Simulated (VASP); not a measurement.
# Cd (Pm-3n) in VASP: single point with revPBE

Aim: the single point of Cd with revPBE.

Program: VASP 6.6.1. These are calculated values, not measurements. Logs are shortened: lines on timing, memory, paths and dates and some standing lists are left out, and cuts for length are marked.

### Step 1. The cell of the first run

Symmetry: Pm-3n, No. 223, cubic system. Conventional cell: a = 5.795 Å, b = 5.795 Å, c = 5.795 Å, α = 90.00°, β = 90.00°, γ = 90.00°. Cd (site symmetry m-3) has 12 Cd at 3.24 Å within 4.3 Å. Within 3.8 Å of Cd (site symmetry -4m2) lie 14 Cd at 2.90 to 3.55 Å.

### Step 2. Single point, revPBE

The input, INCAR:

```
ALGO = Normal
EDIFF = 1E-6
ENCUT = 520
GGA = RE
ISIF = 2
ISMEAR = -1
LASPH = T
LCHARG = T
LELF = T
LREAL = F
LVHAR = T
LWAVE = F
NBANDS = 58
NELM = 80
PREC = Accurate
SIGMA = 0.1
```

The input, KPOINTS:

```
k-points
0
Gamma
  6 6 6
```

The input, POSCAR:

```
Cd
1.0
    5.7950432299      0.0000000000      0.0000000000
    0.0000000000      5.7950432299      0.0000000000
    0.0000000000      0.0000000000      5.7950432299
Cd
8
Direct
    1.0000000000      1.0000000000      0.0000000000
    0.5000000000      0.5000000000      0.5000000000
    0.2500000000      1.0000000000      0.5000000000
    0.7500000000      1.0000000000      0.5000000000
    0.5000000000      0.2500000000      0.0000000000
    0.5000000000      0.7500000000      0.0000000000
    0.0000000000      0.5000000000      0.2500000000
    1.0000000000      0.5000000000      0.7500000000
```

Potentials or basis: VASP PAW PBE potentials, release 64 (Cd).

The run is started by

```bash
$ cat potpaw_PBE.64/Cd/POTCAR > POTCAR
$ mpirun -np 1 vasp_std > vasp.out
```

OUTCAR:

```text
EDIFF = 1E-6
   ENCUT = 520
   GGA = RE
   ISIF = 2
   ISMEAR = -1
   LASPH = T
   LREAL = F
   NELM = 80
   PREC = Accurate

 ion  position               nearest neighbor table
   1  0.000  0.000  0.000-   3 3.24   4 3.24   5 3.24   6 3.24   7 3.24   8 3.24   3 3.24   4 3.24
                             7 3.24   8 3.24   5 3.24   6 3.24
   2  0.500  0.500  0.500-   3 3.24   4 3.24   5 3.24   6 3.24   7 3.24   8 3.24   5 3.24   6 3.24
                             3 3.24   4 3.24   7 3.24   8 3.24
   3  0.250  0.000  0.500-   4 2.90   4 2.90   1 3.24   1 3.24   2 3.24   2 3.24   8 3.55   5 3.55
                             5 3.55   6 3.55   6 3.55   7 3.55   8 3.55   7 3.55
   4  0.750  0.000  0.500-   3 2.90   3 2.90   1 3.24   1 3.24   2 3.24   2 3.24   8 3.55   5 3.55
                             5 3.55   6 3.55   6 3.55   7 3.55   8 3.55   7 3.55
   5  0.500  0.250  0.000-   6 2.90   6 2.90   1 3.24   2 3.24   2 3.24   1 3.24   8 3.55   4 3.55
                             3 3.55   4 3.55   3 3.55   7 3.55   7 3.55   8 3.55
   6  0.500  0.750  0.000-   5 2.90   5 2.90   1 3.24   2 3.24   2 3.24   1 3.24   8 3.55   4 3.55
                             3 3.55   4 3.55   3 3.55   7 3.55   7 3.55   8 3.55
   7  0.000  0.500  0.250-   8 2.90   8 2.90   1 3.24   2 3.24   1 3.24   2 3.24   3 3.55   4 3.55
                             5 3.55   3 3.55   4 3.55   6 3.55   5 3.55   6 3.55
   8  0.000  0.500  0.750-   7 2.90   7 2.90   1 3.24   2 3.24   1 3.24   2 3.24   3 3.55   4 3.55
                             5 3.55   3 3.55   4 3.55   6 3.55   5 3.55   6 3.55

  LATTYP: Found a simple cubic cell.
 ALAT       =     5.7950432299

  Lattice vectors:

 A1 = (   5.7950432299,   0.0000000000,   0.0000000000)
 A2 = (   0.0000000000,   5.7950432299,   0.0000000000)
 A3 = (   0.0000000000,   0.0000000000,   5.7950432299)

Analysis of symmetry for initial positions (statically):
=====================================================================
 Subroutine PRICEL returns:
 Original cell was already a primitive cell.

 Routine SETGRP: Setting up the symmetry group for a
 simple cubic supercell.

 Subroutine GETGRP returns: Found 48 space group operations
 (whereof 24 operations were pure point group operations)
 out of a pool of 48 trial point group operations.

The static configuration has the point symmetry T_h .
 The point group associated with its full space group is O_h .

Analysis of symmetry for dynamics (positions and initial velocities):
=====================================================================
 Subroutine PRICEL returns:
 Original cell was already a primitive cell.

 Routine SETGRP: Setting up the symmetry group for a
 simple cubic supercell.

 Subroutine GETGRP returns: Found 48 space group operations
 (whereof 24 operations were pure point group operations)
 out of a pool of 48 trial point group operations.

The dynamic configuration has the point symmetry T_h .
 The point group associated with its full space group is O_h .

 Subroutine INISYM returns: Found 48 space group operations
 (whereof 24 operations are pure point group operations),
 and found     1 'primitive' translations

----------------------------------------------------------------------------------------

                                     Primitive cell

  volume of cell :     194.6122

  direct lattice vectors                    reciprocal lattice vectors
     5.795043230  0.000000000  0.000000000     0.172561267  0.000000000  0.000000000
     0.000000000  5.795043230  0.000000000     0.000000000  0.172561267  0.000000000
     0.000000000  0.000000000  5.795043230     0.000000000  0.000000000  0.172561267

  length of vectors
     5.795043230  5.795043230  5.795043230     0.172561267  0.172561267  0.172561267

  position of ions in fractional coordinates (direct lattice)
     0.000000000  0.000000000  0.000000000
     0.500000000  0.500000000  0.500000000
     0.250000000  0.000000000  0.500000000
     0.750000000  0.000000000  0.500000000
     0.500000000  0.250000000  0.000000000
     0.500000000  0.750000000  0.000000000
     0.000000000  0.500000000  0.250000000
     0.000000000  0.500000000  0.750000000

  ion indices of the primitive-cell ions
   primitive index   ion index
                 1           1
                 2           2
                 3           3
                 4           4
                 5           5
                 6           6
                 7           7
                 8           8

----------------------------------------------------------------------------------------

 KPOINTS: k-points

Automatic generation of k-mesh.
 Grid dimensions read from file:
 generate k-points for:    6    6    6

 Generating k-lattice:

  Cartesian coordinates                     Fractional coordinates (reciprocal lattice)
     0.028760211  0.000000000  0.000000000     0.166666667  0.000000000  0.000000000
     0.000000000  0.028760211  0.000000000     0.000000000  0.166666667  0.000000000
     0.000000000  0.000000000  0.028760211     0.000000000  0.000000000  0.166666667

  Length of vectors
     0.028760211  0.028760211  0.028760211

  Shift w.r.t. Gamma in fractional coordinates (k-lattice)
     0.000000000  0.000000000  0.000000000

 Subroutine IBZKPT returns following result:
 ===========================================

 Found     20 irreducible k-points:

 Following reciprocal coordinates:
            Coordinates               Weight
  0.000000  0.000000  0.000000      1.000000
  0.166667  0.000000  0.000000      6.000000
  0.333333  0.000000  0.000000      6.000000
  0.500000  0.000000  0.000000      3.000000
  0.166667  0.166667  0.000000     12.000000
  0.333333  0.166667  0.000000     24.000000
[... 12 lines left out ...]
  0.500000  0.500000  0.333333      6.000000
  0.500000  0.500000  0.500000      1.000000
   k-points           NKPTS =     20   k-points in BZ     NKDIM =     20   number of bands    NBANDS=     58
   number of dos      NEDOS =    301   number of ions     NIONS =      8
   total plane-waves  NPLWV = 110592
   dimension x,y,z NGX =    48 NGY =   48 NGZ =   48
   dimension x,y,z NGXF=    96 NGYF=   96 NGZF=   96
   ions per type =               8
   NGX,Y,Z   is equivalent  to a cutoff of  13.77, 13.77, 13.77 a.u.
   NGXF,Y,Z  is equivalent  to a cutoff of  27.54, 27.54, 27.54 a.u.
 SYSTEM =  unknown system
   PREC   = accura    normal or accurate (medium, high low for compatibility)
   ISTART =      0    job   : 0-new  1-cont  2-samecut
   ICHARG =      2    charge: 1-file 2-atom 10-const
   ISPIN  =      1    spin polarized calculation?
   LNONCOLLINEAR =      F non collinear calculations
   LSORBIT =      F    spin-orbit coupling
   LASPH  =      T    aspherical Exc in radial PAW
   ENCUT  =  520.0 eV  38.22 Ry    6.18 a.u.  10.77 10.77 10.77*2*pi/ulx,y,z
   NELM   =     80;   NELMIN=  2; NELMDL= -5     # of ELM steps
   EDIFF  = 0.1E-05   stopping-criterion for ELM
   LREAL  =      F    real-space projection
   EDIFFG = 0.1E-04   stopping-criterion for IOM
   NSW    =      0    number of steps for IOM
   IBRION =     -1    ionic relax: 0-MD 1-quasi-New 2-CG
   NFREE  =      0    steps in history (QN), initial steepest desc. (CG)
   ISIF   =      2    stress and relaxation
   ISYM   =      2    0-nonsym 1-usesym 2-fastsym
   POTIM  = 0.5000    time-step for ionic-motion
   TEBEG  =    0.0;   TEEND  =   0.0 temperature during run
   PSTRESS=    0.0 pullay stress
   NELECT =      96.0000    total number of electrons
   NUPDOWN=      -1.0000    fix difference up-down
   EMIN   =  10.00;   EMAX   =-10.00  energy-range for DOS
   EFERMI =   0.00;   METHOD = LEGACY
   ISMEAR =    -1;   SIGMA  =   0.10  broadening in eV -4-tet -1-fermi 0-gaus
   EFERMI_NEDOS =   21; number of points for ismear=-14 and -15
   IALGO  =     38    algorithm
   IMIX   =      4    mixing-type and parameters
     AMIX     =   0.40;   BMIX     =  1.00
     AMIX_MAG =   1.60;   BMIX_MAG =  1.00
  volume/ion in A,a.u.               =      24.33       164.16
  Fermi-wavevector in a.u.,A,eV,Ry     =   1.293526  2.444410 22.765404  1.673210
  Thomas-Fermi vector in A             =   2.425166
   LORBIT       =      0    0 simple, 1 ext, 2 COOP (PROOUT), +10 PAW based schemes
   GGA     = RE    functional components
   LHFCALC =     F    Hartree Fock is set to
   AEXX    =    0.0000 exact exchange contribution
   IVDW    =     0    specifies the selected vdW correction
   LEPSILON=     F    determine dielectric tensor
   LRPA    =     F    only Hartree local field effects (RPA)
 non-spin polarized calculation
  energy-cutoff  :      520.00
  volume of cell :      194.61
 maximum number of plane-waves:      5263
 NGX is ok and might be reduce to    48

 number of electron      95.9999946 magnetization

 Free energy of the ion-electron system (eV)
  ---------------------------------------------------
  ext. energy  EPLUGINS =         0.00000000
  ---------------------------------------------------
  free energy    TOTEN  =        -3.24076667 eV

  energy without entropy =       -3.12803877  energy(sigma->0) =       -3.18440272

 E-fermi :   2.1947     XC(G=0): -10.3206

 val. band max:        2.1824728467   @ k =   0.3333   0.0000   0.0000
 cond. band min:       2.2263648026   @ k =   0.3333   0.3333   0.0000
 fundamental gap:      0.0438919559
 Fermi energy:         2.1946622285

 k-point     1 :       0.0000    0.0000    0.0000
  band No.  band energies     occupation
      1      -7.3386      2.00000
      2      -7.3386      2.00000
      3      -7.2818      2.00000
      4      -7.0156      2.00000
      5      -7.0156      2.00000
      6      -7.0156      2.00000
[... 50 lines left out ...]
     57       5.4639      0.00000
     58       5.4639      0.00000

 k-point     2 :       0.1667    0.0000    0.0000
  band No.  band energies     occupation
      1      -7.3343      2.00000
      2      -7.3047      2.00000
      3      -7.2279      2.00000
      4      -7.0678      2.00000
      5      -6.9953      2.00000
      6      -6.9953      2.00000
[... 1093 lines left out ...]
      2      -6.9348      2.00000
      3      -6.9348      2.00000
      4      -6.9348      2.00000
      5      -6.9292      2.00000
      6      -6.9292      2.00000
[... 50 lines left out ...]
     57       8.3984      0.00000
     58       8.3984      0.00000

------------------------ aborting loop because EDIFF is reached ----------------------------------------

  FORCE on cell =-STRESS in cart. coord.  units (eV):
  Direction    XX          YY          ZZ          XY          YZ          ZX
  --------------------------------------------------------------------------------------
  -------------------------------------------------------------------------------------
  Total        0.1612959      0.1612959      0.1612959      0.0000000      0.0000000     -0.0000000
  in kB        1.3278957      1.3278957      1.3278957      0.0000000      0.0000000     -0.0000000
  external PRESSURE =       1.3278957 kB  Pullay stress =       0.0000000 kB

 VOLUME and BASIS-vectors are now :
 -----------------------------------------------------------------------------
  energy-cutoff  :      520.00
  volume of cell :      194.61
      direct lattice vectors                 reciprocal lattice vectors
     5.795043230  0.000000000  0.000000000     0.172561267  0.000000000  0.000000000
     0.000000000  5.795043230  0.000000000     0.000000000  0.172561267  0.000000000
     0.000000000  0.000000000  5.795043230     0.000000000  0.000000000  0.172561267

 POSITION                                       TOTAL-FORCE (eV/Angst)
 -----------------------------------------------------------------------------------
      0.00000      0.00000      0.00000         0.000000      0.000000      0.000000
      2.89752      2.89752      2.89752         0.000000      0.000000      0.000000
      1.44876      0.00000      2.89752         0.000000     -0.000000     -0.000000
      4.34628      0.00000      2.89752        -0.000000      0.000000      0.000000
      2.89752      1.44876      0.00000        -0.000000      0.000000      0.000000
      2.89752      4.34628      0.00000        -0.000000      0.000000     -0.000000
      0.00000      2.89752      1.44876         0.000000      0.000000     -0.000000
      0.00000      2.89752      4.34628        -0.000000     -0.000000      0.000000
 -----------------------------------------------------------------------------------
    total drift:                                0.000000     -0.000000      0.000000

  FREE ENERGIE OF THE ION-ELECTRON SYSTEM (eV)
  ---------------------------------------------------
  free  energy   TOTEN  =        -3.2407666708 eV

  energy  without entropy=       -3.1280387725  energy(sigma->0) =       -3.18440272
```

It took 93 s on 1 thread of Intel Xeon 6975P-C (Granite Rapids), shared host; peak memory 0.41 GiB.

Results:

* Free energy: -3.2408 eV
* Pressure: 0.1 GPa
* Band gap on the k mesh: zero (bands 48 and 49 overlap by 2.29 eV)

Levels at points of the mesh, in eV from the Fermi level:
```tsv
k point	band 45	band 46	band 47	band 48	band 49	band 50	band 51	band 52
(0.00, 0.00, 0.00)	-2.49	-2.49	-2.49	1.40	1.40	1.78	2.27	2.27
(0.50, 0.00, 0.00)	-1.56	-1.56	-1.24	-1.24	-0.88	-0.88	2.72	2.72
(0.50, 0.50, 0.00)	-0.95	-0.87	-0.18	-0.18	-0.07	-0.07	0.60	0.76
(0.50, 0.50, 0.50)	-4.06	-4.06	-3.95	-3.95	5.34	5.34	5.34	5.34
```

Caveat: the PAW data sets were made with another functional, which shifts forces and pressure a little.

The gap in the log of VASP goes by the Fermi energy; the results here count the filled bands.